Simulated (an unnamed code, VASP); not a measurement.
## Li3Hg2: VASP beside the unnamed code

```
CELL_PARAMETERS angstrom
3.82622 0.00000 0.00000
0.00000 3.82622 0.00000
0.00000 0.00000 6.89577
ATOMIC_POSITIONS crystal
Li 0.50000 0.00000 0.00000
Li 0.00000 0.50000 0.00000
Li 0.50000 0.50000 0.50000
Hg 0.00000 0.00000 0.70856
Hg 0.00000 0.00000 0.29144
```

Alike in both runs: functional PBE; k mesh 10 × 10 × 6; occupations gaussian, width 0.1 eV; no spin polarisation.

The unnamed code relaxed the structure, and its values are those at the end. VASP's run is a single point on that final structure, the one shown.

|  | VASP | unnamed code |
| --- | --- | --- |
| version | VASP 6.6.1 | unnamed code |
| potentials or method | VASP PAW PBE potentials, release 64 (Li_sv, Hg) | scalar-relativistic, plane waves, PAW |
| plane-wave cutoff (eV) | 520 | 420 |
| valence electrons in the cell | 33 | 49 |

VASP gave:

* gap on the k mesh at the Fermi level (eV): none
* rms of the force components (eV/Å): 0.011

Task: Estimate the unnamed code's values.

Result: gap on the k mesh at the Fermi level (eV): none; rms of the force components (eV/Å): 0.000.

A gap of «none» marks a metal or a gap that the smearing closes. With one functional, cell and mesh, what is left measures potentials, basis and numerics. VASP's potentials hold 33 valence electrons a cell and the unnamed code's 49, so a difference there can come from the potentials and not from the codes.

Spin-orbit coupling is off throughout. Noted on VASP's run: the cutoff is under 1.25 times that of the potentials, so the pressure is a little rough.

Cost of the runs:

- unnamed code: 87 s of wall time on 1 thread of an Arm Neoverse V1, started by `dft run input.yaml --threads 1 --pin off --max-ram 2048MiB --backend cpu --events-out ev --progress --plain --runs-dir out`.

Each run was timed once on a shared host, so it is rough. The unnamed code's time covers its whole relaxation, of 6 steps. The unnamed code was a development build. These times show the scale of the cost.
